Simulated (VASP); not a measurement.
# Zn36O35F (a cell with a defect) in VASP: single point with PBE

Aim: the single point of Zn36O35F (a cell with a defect) with PBE.

All numbers are computed with VASP 6.6.1; they aren't measurements. Logs are shortened: lines on timing, memory, paths and dates and some standing lists are left out, and cuts for length are marked.

## 1. The cell of the first run

The cell holds a defect, 72 atoms: a = 9.840 Å, b = 9.840 Å, c = 10.588 Å, α = 90.00°, β = 90.00°, γ = 120.00°.

## 2. Single point, PBE, collinear spin, zero start

Input file INCAR:

```
ALGO     = Normal         # electronic algorithm
EDIFF    = 1E-6           # SCF threshold, eV
ENCUT    = 520            # plane-wave cutoff, eV
GGA      = PE             # functional
GGA_COMPAT= F            
ISIF     = 2              # what is computed and relaxed
ISMEAR   = 0              # smearing method
ISPIN    = 2              # spin polarisation
LASPH    = T              # aspherical terms in the spheres
LCHARG   = F              # write CHGCAR
LORBIT   = 11             # projections on sites
LREAL    = Auto         
LWAVE    = F              # write WAVECAR
MAGMOM   = 0 0 0 0 0 0 0 0 0 0 0 0 0 0 0 0 0 0 0 0 0 0 0 0 0 0 0 0 0 0 0 0 0 0 0 0 0 0 0 0 0 0 0 0 0 0 0 0 0 0 0 0 0 0 0 0 0 0 0 0 0 0 0 0 0 0 0 0 0 0 0 0 # initial moments
NBANDS   = 370            # bands
NELM     = 200            # most SCF steps
NUPDOWN  = 1.0            # fixed moment
PREC     = Accurate       # precision mode
SIGMA    = 0.01           # smearing width, eV
```

Input file KPOINTS:

```
k-points
0
Gamma
  1 1 1
```

Input file POSCAR:

```
Zn36O35F
1.0
    9.8397449803      0.0000000000      0.0000000000
   -4.9198724902      8.5214691197      0.0000000000
    0.0000000000      0.0000000000     10.5880969600
Zn O F
36 35 1
Direct
    0.2199340020      0.1102885179      0.2492375296
    0.1096415913      0.2217415330      0.0008244230
    0.2195334303      0.1100818222      0.7523432553
    0.1088183932      0.2212973433      0.5018218997
    0.2199895397      0.4434356400      0.2492658486
    0.1107189016      0.5561387647      0.0009636014
    0.2195677550      0.4432578573      0.7523238610
    0.1102498640      0.5552062653      0.5005005232
    0.2213752250      0.7775335689      0.2506010533
    0.1107146710      0.8883465680      0.0009741320
    0.2214753340      0.7776056662      0.7506470703
    0.1102567842      0.8887605034      0.5005159093
    0.5555546781      0.1102711448      0.2492618960
    0.4425909635      0.2198991298     -0.0010351501
    0.5558592216      0.1100685001      0.7523212667
    0.4324954867      0.1997274980      0.5073712985
    0.5547240914      0.4442317762      0.2296085339
    0.4426218609      0.5565205464     -0.0010395463
    0.5548193852      0.4442939237      0.7525906721
    0.4325904734      0.5664989893      0.5073804629
    0.5556311877      0.7790671497      0.2492439749
    0.4428930777      0.8883399716      0.0009832489
    0.5559143781      0.7796179556      0.7523496700
    0.4437729513      0.8887134888      0.5004916148
    0.8880985413      0.1109524330      0.2504021803
    0.7773449282      0.2216834736      0.0008197201
    0.8881679697      0.1109705519      0.7511773426
    0.7777408393      0.2212432441      0.5018146045
    0.8886696495      0.4433654461      0.2492376091
    0.7791650270      0.5564734011     -0.0010002715
    0.8890179141      0.4431927402      0.7523519401
    0.7992537954      0.5664730431      0.5073835126
    0.8886966804      0.7790253942      0.2492742005
    0.7774151332      0.8894721364      0.0008489785
    0.8890194464      0.7795486416      0.7523448434
    0.7777700470      0.8902479915      0.5018127636
    0.2210667783      0.1116492755      0.4389838176
    0.1101708145      0.2219846406      0.1898435864
    0.2209629446      0.1106440216      0.9404369451
    0.1105600082      0.2221792556      0.6900663287
    0.2211385691      0.4431999761      0.4390036356
    0.1104517502      0.5556668801      0.1900575446
    0.2210040593      0.4441457772      0.9404149185
    0.1102815677      0.5552436308      0.6890977463
    0.2214141429      0.7775657685      0.4400802455
    0.1104674389      0.8885095443      0.1900725304
    0.2214417219      0.7776059863      0.9393755614
    0.1102997006      0.8888062114      0.6891123217
    0.5558314211      0.1116264570      0.4389953875
    0.4431268261      0.2210333998      0.1902519037
    0.5549384606      0.1106224855      0.9404174627
    0.4438797607      0.2224397920      0.6910114126
    0.4431681581      0.5558770935      0.1902455624
    0.5547832955      0.4442904325      0.9418423136
    0.4439252963      0.5552592942      0.6910362563
    0.5558795858      0.7779411814      0.4389794939
    0.4432726024      0.8884940700      0.1900837742
    0.5549986616      0.7781554646      0.9404481486
    0.4438356515      0.8887984204      0.6890844961
    0.8881246653      0.1109420133      0.4395862966
    0.7769961197      0.2219125226      0.1898352879
    0.8881394341      0.1109701735      0.9397370294
    0.7769326638      0.2221306132      0.6900640739
    0.8873560603      0.4431440570      0.4389819656
    0.7779427061      0.5558412148      0.1902816757
    0.8884192959      0.4440972464      0.9404475298
    0.7766758741      0.5551928550      0.6910335389
    0.8873614856      0.7779173264      0.4390174612
    0.7770872143      0.8888720574      0.1898615964
    0.8884293876      0.7780902951      0.9404341556
    0.7769714591      0.8885749562      0.6900615963
    0.5547594091      0.4442586970      0.4403750633
```

Potentials or basis: VASP PAW PBE potentials, release 64 (Zn, O, F).

Run with:

```
$ cat potpaw_PBE.64/Zn/POTCAR potpaw_PBE.64/O/POTCAR potpaw_PBE.64/F/POTCAR > POTCAR
$ mpirun -np 1 vasp_gam > vasp.out
```

OUTCAR:

```text
EDIFF = 1E-6
   ENCUT = 520
   GGA = PE
   ISIF = 2
   ISMEAR = 0
   ISPIN = 2
   LASPH = T
   LORBIT = 11
   LREAL = Auto
   NELM = 200
   NUPDOWN = 1.0
   PREC = Accurate

 ion  position               nearest neighbor table
   1  0.220  0.110  0.249-  38 1.99  46 1.99  50 2.00  37 2.01
   2  0.110  0.222  0.001-  62 2.00  43 2.00  39 2.00  38 2.00
   3  0.220  0.110  0.752-  39 1.99  40 2.00  48 2.00  52 2.02
   4  0.109  0.221  0.502-  60 1.99  40 1.99  41 2.00  37 2.00
   5  0.220  0.443  0.249-  38 1.99  42 1.99  53 2.00  41 2.01
   6  0.111  0.556  0.001-  47 2.00  43 2.00  66 2.00  42 2.00
[... 64 lines left out ...]
  71  0.777  0.889  0.690-  36 1.99  23 2.00  35 2.00  27 2.00
  72  0.555  0.444  0.440-  20 2.20  32 2.20  16 2.20  17 2.23

  LATTYP: Found a hexagonal cell.
 ALAT       =     9.8397449803
 C/A-ratio  =     1.0760540015

  Lattice vectors:

 A1 = (   9.8397449803,   0.0000000000,   0.0000000000)
 A2 = (  -4.9198724902,   8.5214691197,   0.0000000000)
 A3 = (   0.0000000000,   0.0000000000,  10.5880969600)

Analysis of symmetry for initial positions (statically):
=====================================================================
 Subroutine PRICEL returns:
 Original cell was already a primitive cell.

 Routine SETGRP: Setting up the symmetry group for a
 hexagonal supercell.

 Subroutine GETGRP returns: Found  1 space group operations
 (whereof  1 operations were pure point group operations)
 out of a pool of 24 trial point group operations.

The static configuration has the point symmetry C_1 .

Analysis of symmetry for dynamics (positions and initial velocities):
=====================================================================
 Subroutine PRICEL returns:
 Original cell was already a primitive cell.

 Routine SETGRP: Setting up the symmetry group for a
 hexagonal supercell.

 Subroutine GETGRP returns: Found  1 space group operations
 (whereof  1 operations were pure point group operations)
 out of a pool of 24 trial point group operations.

The dynamic configuration has the point symmetry C_1 .

Analysis of structural, dynamic, and magnetic symmetry:
=====================================================================
 Subroutine PRICEL returns:
 Original cell was already a primitive cell.

 Routine SETGRP: Setting up the symmetry group for a
 hexagonal supercell.

 Subroutine GETGRP returns: Found  1 space group operations
 (whereof  1 operations were pure point group operations)
 out of a pool of 24 trial point group operations.

The overall configuration has the point symmetry C_1 .

 Subroutine INISYM returns: Found  1 space group operations
 (whereof  1 operations are pure point group operations),
 and found     1 'primitive' translations

----------------------------------------------------------------------------------------

                                     Primitive cell

  volume of cell :     887.8022

  direct lattice vectors                    reciprocal lattice vectors
     9.839744980  0.000000000  0.000000000     0.101628650  0.058675329  0.000000000
    -4.919872490  8.521469120  0.000000000     0.000000000  0.117350657  0.000000000
[... 205 lines left out ...]
   IBRION =     -1    ionic relax: 0-MD 1-quasi-New 2-CG
   NFREE  =      0    steps in history (QN), initial steepest desc. (CG)
   ISIF   =      2    stress and relaxation
   ISYM   =      2    0-nonsym 1-usesym 2-fastsym
   POTIM  = 0.5000    time-step for ionic-motion
   TEBEG  =    0.0;   TEEND  =   0.0 temperature during run
   PSTRESS=    0.0 pullay stress
   NELECT =     649.0000    total number of electrons
   NUPDOWN=       1.0000    fix difference up-down
   EMIN   =  10.00;   EMAX   =-10.00  energy-range for DOS
   EFERMI =   0.00;   METHOD = LEGACY
   ISMEAR =     0;   SIGMA  =   0.01  broadening in eV -4-tet -1-fermi 0-gaus
   EFERMI_NEDOS =   21; number of points for ismear=-14 and -15
   IALGO  =     38    algorithm
   IMIX   =      4    mixing-type and parameters
     AMIX     =   0.40;   BMIX     =  1.00
     AMIX_MAG =   1.60;   BMIX_MAG =  1.00
  volume/ion in A,a.u.               =      12.33        83.21
  Fermi-wavevector in a.u.,A,eV,Ry     =   1.474747  2.786869 29.591039  2.174880
  Thomas-Fermi vector in A             =   2.589481
   LORBIT       =     11    0 simple, 1 ext, 2 COOP (PROOUT), +10 PAW based schemes
   GGA     = PE    functional components
   LHFCALC =     F    Hartree Fock is set to
   AEXX    =    0.0000 exact exchange contribution
   IVDW    =     0    specifies the selected vdW correction
   LEPSILON=     F    determine dielectric tensor
   LRPA    =     F    only Hartree local field effects (RPA)
 spin polarized calculation
 Gauss-broadening in eV      SIGMA  =   0.01
  energy-cutoff  :      520.00
  volume of cell :      887.80
 maximum number of plane-waves:     11978
 NGX is ok and might be reduce to    80
   NGX = 37   NGY = 37   NGZ = 39

 number of electron     649.0000135 magnetization       0.9999815

 Free energy of the ion-electron system (eV)
  ---------------------------------------------------
  ext. energy  EPLUGINS =         0.00000000
  ---------------------------------------------------
  free energy    TOTEN  =      -317.32856416 eV

  energy without entropy =     -317.32856416  energy(sigma->0) =     -317.32856416

 E-fermi :   1.0464     XC(G=0): -10.7164

 val. band max:        1.5589833448   @ k =   0.0000   0.0000   0.0000
 cond. band min:       1.6094981619   @ k =   0.0000   0.0000   0.0000
 fundamental gap:      0.0505148171
 Fermi energy:         1.6192754938

 spin component 1

 k-point     1 :       0.0000    0.0000    0.0000
  band No.  band energies     occupation
      1     -22.2808      1.00000
      2     -16.9040      1.00000
      3     -16.5991      1.00000
      4     -16.5888      1.00000
      5     -16.5399      1.00000
      6     -16.5398      1.00000
[... 328 lines left out ...]
    335       5.8524      0.00000
    336       5.9212      0.00000
 Fermi energy:         1.0464439523

 spin component 2

 k-point     1 :       0.0000    0.0000    0.0000
  band No.  band energies     occupation
      1     -22.2759      1.00000
      2     -16.8930      1.00000
      3     -16.5891      1.00000
      4     -16.5788      1.00000
      5     -16.5298      1.00000
      6     -16.5298      1.00000
[... 328 lines left out ...]
    335       5.8965      0.00000
    336       5.9662      0.00000
 [bands above 336 left out]

------------------------ aborting loop because EDIFF is reached ----------------------------------------

  FORCE on cell =-STRESS in cart. coord.  units (eV):
  Direction    XX          YY          ZZ          XY          YZ          ZX
  --------------------------------------------------------------------------------------
  -------------------------------------------------------------------------------------
  Total       13.4828757     13.4787597      9.1987715     -0.0037879      0.0047873     -0.0037818
  in kB       24.3319484     24.3245203     16.6006154     -0.0068359      0.0086394     -0.0068249
  external PRESSURE =      21.7523614 kB  Pullay stress =       0.0000000 kB

 VOLUME and BASIS-vectors are now :
 -----------------------------------------------------------------------------
  energy-cutoff  :      520.00
  volume of cell :      887.80
      direct lattice vectors                 reciprocal lattice vectors
     9.839744980  0.000000000  0.000000000     0.101628650  0.058675329  0.000000000
    -4.919872490  8.521469120  0.000000000     0.000000000  0.117350657  0.000000000
     0.000000000  0.000000000 10.588096960     0.000000000  0.000000000  0.094445678

 POSITION                                       TOTAL-FORCE (eV/Angst)
 -----------------------------------------------------------------------------------
      1.62149      0.93982      2.63895         0.002694      0.001616      0.002581
     -0.01209      1.88956      0.00873         0.001943      0.001786     -0.003681
      1.61856      0.93806      7.96588         0.002693      0.000013     -0.001285
     -0.01801      1.88578      5.31334         0.002225      0.001149     -0.000852
     -0.01701      3.77872      2.63925         0.001577      0.000424      0.000987
     -1.64669      4.73912      0.01020        -0.000590      0.001932     -0.002787
[... 64 lines left out ...]
      3.27353      7.57196      7.30644        -0.000749     -0.001990     -0.001605
      3.27299      3.78574      4.66273         0.001570      0.000580     -0.013028
 -----------------------------------------------------------------------------------
    total drift:                               -0.001429     -0.004933     -0.014731

  FREE ENERGIE OF THE ION-ELECTRON SYSTEM (eV)
  ---------------------------------------------------
  free  energy   TOTEN  =      -317.3285641637 eV

  energy  without entropy=     -317.3285641637  energy(sigma->0) =     -317.32856416

 total charge

# of ion       s       p       d       tot
------------------------------------------
    1        0.448   0.459   9.895  10.803
    2        0.448   0.459   9.895  10.802
    3        0.449   0.457   9.893  10.799
    4        0.448   0.458   9.895  10.801
    5        0.448   0.459   9.895  10.803
    6        0.449   0.459   9.894  10.802
[... 64 lines left out ...]
   71        1.549   3.447   0.000   4.997
   72        1.741   4.324   0.000   6.065
--------------------------------------------------
tot         72.180 141.435 356.163 569.778

 magnetization (x)

# of ion       s       p       d       tot
------------------------------------------
    1        0.009   0.000  -0.001   0.009
    2        0.009   0.000  -0.001   0.008
    3        0.009   0.000  -0.001   0.009
    4        0.009   0.000  -0.001   0.009
    5        0.009   0.000  -0.001   0.009
    6        0.009   0.000  -0.001   0.008
[... 64 lines left out ...]
   71        0.005  -0.002   0.000   0.004
   72        0.003  -0.002   0.000   0.001
--------------------------------------------------
tot          0.516  -0.044  -0.018   0.455
```

Run time: 67 min. Hardware: 1 thread of Intel Xeon 8259CL, shared host; peak memory 1.5 GiB.

What came out:

```
Free energy                                           : -317.3286 eV
Pressure                                              : 2.2 GPa
Largest force                                         : 0.032 eV/Å
Net moment                                            : 1.00 μB per cell
Valence electrons inside the program's atomic spheres : Zn 10.80, 10.79 (each value once); O 5.00, 4.99 (each value once); F 6.07
```

Forces in eV/Å, atoms in the order of the input:
```
Zn   0.003  0.002  0.003
Zn   0.002  0.002 -0.004
Zn   0.003  0.000 -0.001
Zn   0.002  0.001 -0.001
Zn   0.002  0.000  0.001
Zn  -0.001  0.002 -0.003
Zn   0.001  0.001 -0.002
Zn  -0.001  0.000 -0.002
Zn   0.001  0.001 -0.001
Zn   0.002  0.000 -0.003
Zn   0.000  0.000 -0.004
Zn   0.001  0.000 -0.001
Zn  -0.001  0.001  0.001
Zn   0.000  0.002  0.002
Zn  -0.001  0.000 -0.001
Zn   0.001  0.026 -0.006
Zn   0.000  0.000  0.032
Zn   0.002 -0.001  0.002
Zn   0.000 -0.001  0.006
Zn   0.021 -0.012 -0.007
Zn   0.000 -0.003  0.002
Zn  -0.002  0.000 -0.002
Zn  -0.002 -0.002 -0.002
Zn   0.000  0.001 -0.001
Zn   0.000  0.000  0.001
Zn  -0.002  0.001 -0.004
Zn  -0.001  0.000 -0.001
Zn  -0.002  0.001 -0.001
Zn  -0.001  0.001  0.002
Zn  -0.002 -0.001  0.001
Zn  -0.001  0.001 -0.001
Zn  -0.021 -0.013 -0.007
Zn   0.000 -0.002  0.002
Zn  -0.002 -0.002 -0.004
Zn   0.001 -0.002 -0.002
Zn   0.001 -0.003 -0.001
O   -0.010  0.008 -0.013
O    0.000  0.002  0.003
O   -0.001  0.001  0.005
O    0.002  0.003 -0.004
O    0.001 -0.013 -0.011
O    0.002  0.004  0.003
O   -0.003 -0.001  0.004
O    0.002  0.001 -0.001
O    0.001 -0.001  0.001
O    0.003 -0.001  0.003
O    0.002 -0.002  0.000
O    0.001 -0.001 -0.004
O    0.011  0.010 -0.010
O    0.000 -0.013  0.012
O    0.003  0.001  0.003
O    0.000  0.009  0.009
O   -0.013  0.006  0.009
O    0.000 -0.002  0.004
O    0.007 -0.006  0.007
O    0.009  0.004 -0.011
O   -0.003 -0.002  0.001
O    0.000  0.003  0.003
O   -0.001 -0.004  0.000
O   -0.001  0.000 -0.001
O   -0.003  0.002  0.002
O   -0.001  0.000  0.002
O   -0.005  0.002 -0.005
O    0.000 -0.014 -0.010
O    0.012  0.006  0.011
O    0.001 -0.004  0.001
O   -0.008 -0.006  0.008
O   -0.012  0.005 -0.012
O    0.000  0.000  0.003
O    0.000  0.001  0.004
O   -0.001 -0.002 -0.002
F    0.002  0.001 -0.013
```

Caveat: the k points lie up to 0.74 Å⁻¹ apart; the total moment is fixed, so each spin has its own Fermi level and the state may be an excited one.
